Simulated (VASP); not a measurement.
# Mg (P6_3/mmc) in VASP: single point with LDA

Aim: the single point of Mg with LDA.

All numbers are computed with VASP 6.6.1; they aren't measurements. Logs are shortened: lines on timing, memory, paths and dates and some standing lists are left out, and cuts for length are marked.

### Step 1. The cell of the first run

Symmetry: P6_3/mmc, No. 194, hexagonal system. Conventional cell: a = 3.139 Å, b = 3.139 Å, c = 5.095 Å, α = 90.00°, β = 90.00°, γ = 120.00°. Mg (site symmetry -6m2) has 12 Mg at 3.13 to 3.14 Å within 4.1 Å.

### Step 2. Single point, LDA

Input file INCAR:

```
SYSTEM = Mg
  ALGO = Normal
  EDIFF = 1E-6
  ENCUT = 600
  GGA_COMPAT = .False.
  ISIF = 2
  ISMEAR = -1
  LASPH = .True.
  LCHARG = .True.
  LELF = .True.
  LREAL = .False.
  LVHAR = .True.
  LWAVE = .False.
  NBANDS = 9
  NELM = 120
  PREC = Accurate
  SIGMA = 0.05
```

Input file KPOINTS:

```
k-points
0
Gamma
  7 7 4
  0 0 0
```

Input file POSCAR:

```
Mg
1.0
    3.1385851265      0.0000000000      0.0000000000
   -1.5692925632      2.7180944515      0.0000000000
    0.0000000000      0.0000000000      5.0954946719
Mg
2
Direct
    0.3333333333      0.6666666667      0.2500000000
    0.6666666667      0.3333333333      0.7500000000
```

Potentials or basis: VASP PAW LDA potentials, release 64 (Mg).

Command:

```bash
cat potpaw_LDA.64/Mg/POTCAR > POTCAR
mpirun -np 1 vasp_std > vasp.out
```

OUTCAR:

```text
SYSTEM = Mg
   EDIFF = 1E-6
   ENCUT = 600
   ISIF = 2
   ISMEAR = -1
   LASPH = .True.
   LREAL = .False.
   NELM = 120
   PREC = Accurate

 ion  position               nearest neighbor table
   1  0.333  0.667  0.250-   2 3.13   2 3.13   2 3.13   2 3.13   2 3.13   2 3.13
   2  0.667  0.333  0.750-   1 3.13   1 3.13   1 3.13   1 3.13   1 3.13   1 3.13

  LATTYP: Found a hexagonal cell.
 ALAT       =     3.1385851265
 C/A-ratio  =     1.6235005477

  Lattice vectors:

 A1 = (   3.1385851265,   0.0000000000,   0.0000000000)
 A2 = (  -1.5692925632,   2.7180944515,   0.0000000000)
 A3 = (   0.0000000000,   0.0000000000,   5.0954946719)

Analysis of symmetry for initial positions (statically):
=====================================================================
 Subroutine PRICEL returns:
 Original cell was already a primitive cell.

 Routine SETGRP: Setting up the symmetry group for a
 hexagonal supercell.

 Subroutine GETGRP returns: Found 24 space group operations
 (whereof 12 operations were pure point group operations)
 out of a pool of 24 trial point group operations.

The static configuration has the point symmetry D_3d.
 The point group associated with its full space group is D_6h.

Analysis of symmetry for dynamics (positions and initial velocities):
=====================================================================
 Subroutine PRICEL returns:
 Original cell was already a primitive cell.

 Routine SETGRP: Setting up the symmetry group for a
 hexagonal supercell.

 Subroutine GETGRP returns: Found 24 space group operations
 (whereof 12 operations were pure point group operations)
 out of a pool of 24 trial point group operations.

The dynamic configuration has the point symmetry D_3d.
 The point group associated with its full space group is D_6h.

 Subroutine INISYM returns: Found 24 space group operations
 (whereof 12 operations are pure point group operations),
 and found     1 'primitive' translations

----------------------------------------------------------------------------------------

                                     Primitive cell

  volume of cell :      43.4695

  direct lattice vectors                    reciprocal lattice vectors
     3.138585127  0.000000000  0.000000000     0.318614904  0.183952401  0.000000000
    -1.569292563  2.718094451  0.000000000     0.000000000  0.367904802  0.000000000
     0.000000000  0.000000000  5.095494672     0.000000000  0.000000000  0.196251800

  length of vectors
     3.138585127  3.138585126  5.095494672     0.367904802  0.367904802  0.196251800

  position of ions in fractional coordinates (direct lattice)
     0.333333333  0.666666667  0.250000000
     0.666666667  0.333333333  0.750000000

  ion indices of the primitive-cell ions
   primitive index   ion index
                 1           1
                 2           2

----------------------------------------------------------------------------------------

 KPOINTS: k-points

Automatic generation of k-mesh.
 Grid dimensions read from file:
 generate k-points for:    7    7    4

 Generating k-lattice:

  Cartesian coordinates                     Fractional coordinates (reciprocal lattice)
     0.045516415  0.026278914  0.000000000     0.142857143  0.000000000  0.000000000
     0.000000000  0.052557829  0.000000000     0.000000000  0.142857143  0.000000000
     0.000000000  0.000000000  0.049062950     0.000000000  0.000000000  0.250000000

  Length of vectors
     0.052557829  0.052557829  0.049062950

  Shift w.r.t. Gamma in fractional coordinates (k-lattice)
     0.000000000  0.000000000  0.000000000

 Subroutine IBZKPT returns following result:
 ===========================================

 Found     24 irreducible k-points:

 Following reciprocal coordinates:
            Coordinates               Weight
  0.000000  0.000000  0.000000      1.000000
  0.142857  0.000000  0.000000      6.000000
  0.285714  0.000000  0.000000      6.000000
  0.428571  0.000000  0.000000      6.000000
  0.142857  0.142857  0.000000      6.000000
  0.285714  0.142857  0.000000     12.000000
[... 16 lines left out ...]
  0.428571  0.142857  0.500000      6.000000
  0.285714  0.285714  0.500000      6.000000
   k-points           NKPTS =     24   k-points in BZ     NKDIM =     24   number of bands    NBANDS=      9
   number of dos      NEDOS =    301   number of ions     NIONS =      2
   total plane-waves  NPLWV =  32928
   dimension x,y,z NGX =    28 NGY =   28 NGZ =   42
   dimension x,y,z NGXF=    56 NGYF=   56 NGZF=   84
   ions per type =               2
   NGX,Y,Z   is equivalent  to a cutoff of  14.83, 14.83, 13.70 a.u.
   NGXF,Y,Z  is equivalent  to a cutoff of  29.66, 29.66, 27.41 a.u.
 SYSTEM =  Mg
   PREC   = accura    normal or accurate (medium, high low for compatibility)
   ISTART =      0    job   : 0-new  1-cont  2-samecut
   ICHARG =      2    charge: 1-file 2-atom 10-const
   ISPIN  =      1    spin polarized calculation?
   LNONCOLLINEAR =      F non collinear calculations
   LSORBIT =      F    spin-orbit coupling
   LASPH  =      T    aspherical Exc in radial PAW
   ENCUT  =  600.0 eV  44.10 Ry    6.64 a.u.   6.27  6.27 10.18*2*pi/ulx,y,z
   NELM   =    120;   NELMIN=  2; NELMDL= -5     # of ELM steps
   EDIFF  = 0.1E-05   stopping-criterion for ELM
   LREAL  =      F    real-space projection
   EDIFFG = 0.1E-04   stopping-criterion for IOM
   NSW    =      0    number of steps for IOM
   IBRION =     -1    ionic relax: 0-MD 1-quasi-New 2-CG
   NFREE  =      0    steps in history (QN), initial steepest desc. (CG)
   ISIF   =      2    stress and relaxation
   ISYM   =      2    0-nonsym 1-usesym 2-fastsym
   POTIM  = 0.5000    time-step for ionic-motion
   TEBEG  =    0.0;   TEEND  =   0.0 temperature during run
   PSTRESS=    0.0 pullay stress
   NELECT =       4.0000    total number of electrons
   NUPDOWN=      -1.0000    fix difference up-down
   EMIN   =  10.00;   EMAX   =-10.00  energy-range for DOS
   EFERMI =   0.00;   METHOD = LEGACY
   ISMEAR =    -1;   SIGMA  =   0.05  broadening in eV -4-tet -1-fermi 0-gaus
   EFERMI_NEDOS =   21; number of points for ismear=-14 and -15
   IALGO  =     38    algorithm
   IMIX   =      4    mixing-type and parameters
     AMIX     =   0.40;   BMIX     =  1.00
     AMIX_MAG =   1.60;   BMIX_MAG =  1.00
  volume/ion in A,a.u.               =      21.73       146.67
  Fermi-wavevector in a.u.,A,eV,Ry     =   0.739094  1.396686  7.432325  0.546260
  Thomas-Fermi vector in A             =   1.833175
   LORBIT       =      0    0 simple, 1 ext, 2 COOP (PROOUT), +10 PAW based schemes
   GGA     = CA    functional components
   LHFCALC =     F    Hartree Fock is set to
   AEXX    =    0.0000 exact exchange contribution
   IVDW    =     0    specifies the selected vdW correction
   LEPSILON=     F    determine dielectric tensor
   LRPA    =     F    only Hartree local field effects (RPA)
 non-spin polarized calculation
  energy-cutoff  :      600.00
  volume of cell :       43.47
 maximum number of plane-waves:      1468
 NGX is ok and might be reduce to    28

 number of electron       4.0000000 magnetization

 Free energy of the ion-electron system (eV)
  ---------------------------------------------------
  ext. energy  EPLUGINS =         0.00000000
  ---------------------------------------------------
  free energy    TOTEN  =        -3.64379189 eV

  energy without entropy =       -3.63670874  energy(sigma->0) =       -3.64025031

 E-fermi :   2.7501     XC(G=0):  -8.8574

 val. band max:        2.7439296123   @ k =   0.4286   0.0000   0.2500
 cond. band min:       3.0034609758   @ k =   0.2857   0.0000   0.0000
 fundamental gap:      0.2595313635
 Fermi energy:         2.7501410480

 k-point     1 :       0.0000    0.0000    0.0000
  band No.  band energies     occupation
      1      -4.3988      2.00000
      2       1.0206      2.00000
      3       1.4823      2.00000
      4      13.9727      0.00000
      5      13.9727      0.00000
      6      14.1256      0.00000
      7      14.1256      0.00000
      8      14.8946      0.00000
      9      16.6445      0.00000

 k-point     2 :       0.1429    0.0000    0.0000
  band No.  band energies     occupation
      1      -3.9834      2.00000
      2       1.3977      2.00000
      3       1.8834      2.00000
      4       9.8045      0.00000
      5      11.9920      0.00000
      6      12.7134      0.00000
      7      14.6454      0.00000
      8      15.3227      0.00000
      9      16.4047      0.00000

 k-point     3 :       0.2857    0.0000    0.0000
  band No.  band energies     occupation
      1      -2.7485      2.00000
      2       2.5311      1.97528
      3       3.0035      0.01253
      4       5.7497      0.00000
      5      10.3537      0.00000
      6      10.5337      0.00000
      7      10.6221      0.00000
      8      12.7477      0.00000
      9      15.1434      0.00000

 k-point     4 :       0.4286    0.0000    0.0000
  band No.  band energies     occupation
      1      -0.7287      2.00000
      2       1.9876      2.00000
      3       4.4219      0.00000
      4       5.1925      0.00000
      5       7.1127      0.00000
      6       7.6644      0.00000
      7       9.9399      0.00000
      8      11.4793      0.00000
      9      14.3531      0.00000
[... 205 lines left out ...]
 k-point    22 :       0.2857    0.1429    0.5000
  band No.  band energies     occupation
      1      -0.1388      2.00000
      2      -0.1388      2.00000
      3       5.3245      0.00000
      4       5.3245      0.00000
      5       8.0451      0.00000
      6       8.0451      0.00000
      7      11.0131      0.00000
      8      11.0131      0.00000
      9      15.4296      0.00000

 k-point    23 :       0.4286    0.1429    0.5000
  band No.  band energies     occupation
      1       1.8981      2.00000
      2       1.8981      2.00000
      3       2.6010      1.90364
      4       2.6010      1.90364
      5       7.7131      0.00000
      6       7.7131      0.00000
      7      12.9244      0.00000
      8      12.9244      0.00000
      9      13.1409      0.00000

 k-point    24 :       0.2857    0.2857    0.5000
  band No.  band energies     occupation
      1       1.7864      2.00000
      2       1.7864      2.00000
      3       4.2128      0.00000
      4       4.2128      0.00000
      5       5.1411      0.00000
      6       5.1411      0.00000
      7      12.7615      0.00000
      8      12.7615      0.00000
      9      14.9999      0.00000

------------------------ aborting loop because EDIFF is reached ----------------------------------------

  FORCE on cell =-STRESS in cart. coord.  units (eV):
  Direction    XX          YY          ZZ          XY          YZ          ZX
  --------------------------------------------------------------------------------------
  -------------------------------------------------------------------------------------
  Total       -0.3647449     -0.3647449      0.4687725     -0.0000000      0.0000000      0.0000000
  in kB      -13.4435802    -13.4435802     17.2777798     -0.0000000      0.0000000      0.0000000
  external PRESSURE =      -3.2031269 kB  Pullay stress =       0.0000000 kB

 VOLUME and BASIS-vectors are now :
 -----------------------------------------------------------------------------
  energy-cutoff  :      600.00
  volume of cell :       43.47
      direct lattice vectors                 reciprocal lattice vectors
     3.138585127  0.000000000  0.000000000     0.318614904  0.183952401  0.000000000
    -1.569292563  2.718094451  0.000000000     0.000000000  0.367904802  0.000000000
     0.000000000  0.000000000  5.095494672     0.000000000  0.000000000  0.196251800

 POSITION                                       TOTAL-FORCE (eV/Angst)
 -----------------------------------------------------------------------------------
     -0.00000      1.81206      1.27387        -0.000000      0.000000      0.000000
      1.56929      0.90603      3.82162         0.000000     -0.000000      0.000000
 -----------------------------------------------------------------------------------
    total drift:                                0.000000     -0.000000      0.000000

  FREE ENERGIE OF THE ION-ELECTRON SYSTEM (eV)
  ---------------------------------------------------
  free  energy   TOTEN  =        -3.6437918874 eV

  energy  without entropy=       -3.6367087351  energy(sigma->0) =       -3.64025031
```

It took 14 s on 1 thread of AMD EPYC (Zen 3), shared host; peak memory 0.12 GiB.

What came out:

- Free energy: -3.6438 eV
- Pressure: -0.3 GPa
- Band gap on the k mesh: zero (bands 2 and 3 overlap by 2.07 eV)

Stress tensor (GPa, compression positive):
```
-1.34  0.00  0.00
 0.00 -1.34  0.00
 0.00  0.00  1.73
```

Levels at points of the mesh, in eV from the Fermi level:
| k point | band 1 | band 2 | band 3 | band 4 | band 5 |
| --- | --- | --- | --- | --- | --- |
| (0.00, 0.00, 0.00) | -7.15 | -1.73 | -1.27 | 11.22 | 11.22 |
| (0.00, 0.00, 0.50) | -5.71 | -5.71 | 5.19 | 5.19 | 11.97 |

The gap in the log of VASP goes by the Fermi energy; the results here count the filled bands.